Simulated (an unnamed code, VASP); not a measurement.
One calculation of InP, two programs

Contents of POSCAR:

```
InP
1.0
    0.0000000000      2.9537876348      2.8356361294
    2.9537876348      0.0000000000      2.8356361294
    2.9537876348      2.9537876348      0.0000000000
In P
1 1
Direct
    0.0000000000      0.0000000000      0.0000000000
    0.2500000000      0.2500000000      0.2500000000
```

File INCAR.step1:

```
  PREC = Accurate
  ENCUT = 520
  EDIFF = 1E-5
  ISMEAR = 0
  SIGMA = 0.01
  LREAL = F
  LASPH = T
  NELM = 60
  ALGO = Normal
  ISIF = 2
  LWAVE = T
  LCHARG = F
  GGA = PE
  NBANDS = 16
  KPAR = 4
```

Contents of INCAR.step2:

```
  PREC = Accurate
  ENCUT = 520
  EDIFF = 1E-6
  ISMEAR = 0
  SIGMA = 0.01
  LREAL = F
  LASPH = T
  NELM = 60
  ALGO = Normal
  ISIF = 2
  LWAVE = F
  LCHARG = F
  GGA = PE
  LHFCALC = T
  HFSCREEN = 0.2079
  PRECFOCK = Normal
  ISTART = 1
  NBANDS = 16
  KPAR = 4
```

File KPOINTS:

```
Automatic mesh
0
Gamma
  6 6 6
```

Input for the unnamed code:

```yaml
crystal:
  lattice:
    - [0.0, 2.9537876348, 2.8356361294]
    - [2.9537876348, 0.0, 2.8356361294]
    - [2.9537876348, 2.9537876348, 0.0]
  atoms:
    - { symbol: In, position: [0.0, 0.0, 0.0] }
    - { symbol: P, position: [0.25, 0.25, 0.25] }
kpoints:
  mp_grid: { grid: [6, 6, 6] }
  band_path:
    path:
      - [0.0, 0.0, 0.0]
      - [-0.5, -0.5, 0.0]
      - [-0.375, -0.375, 0.25]
      - [-0.375, 0.0, 0.375]
      - [0.0, 0.0, 0.5]
      - [-0.5, -0.25, 0.25]
    npoints: 1
hamiltonian:
  xc: hse06
scf:
  occupations: { method: fixed }
  n_extra_bands: 4
output:
  forces: true
  stress: true
  eigenvalues: true
```

Change from the starting cell: uniaxial_z strain -4.0%.

Alike in both runs: task single point; functional HSE06; k mesh 6 × 6 × 6; no spin polarisation.

```csv
,VASP,unnamed code
version,VASP 6.6.1,unnamed code
potentials or method,"VASP PAW PBE potentials, release 64 (In_d, P)","plane waves, PAW"
plane-wave cutoff (eV),520,420
occupations,"gaussian, width 0.01 eV",fixed
valence electrons in the cell,18,18
```

```tsv
	VASP	unnamed code	unnamed code less VASP
gap on the k mesh at the Fermi level (eV)	1.47	1.47	+0.003
pressure (GPa)	2.6	2.8	+0.18
traceless stress, the component that is largest in VASP (GPa)	1.14	1.13	-0.004
```

The unnamed code's warnings: stress exchange threshold loose, stress scf threshold loose.

How long it took:

|  | unnamed code | VASP |
| --- | --- | --- |
| wall time | 20 s | not given |
| run on | 2 threads | 4 cores (one MPI rank each) |
| processor | AMD EPYC 7R13 (Zen 3) | virtual AMD Turin |
| GPUs | 1 NVIDIA H100 GPU | none |
| launch command | not recorded | `mpirun -np 4 vasp_std > vasp.out` |

Each run was timed once on a host shared with other jobs, which can slow it. A run may also have computed things that aren't shown. The unnamed code was a development build.
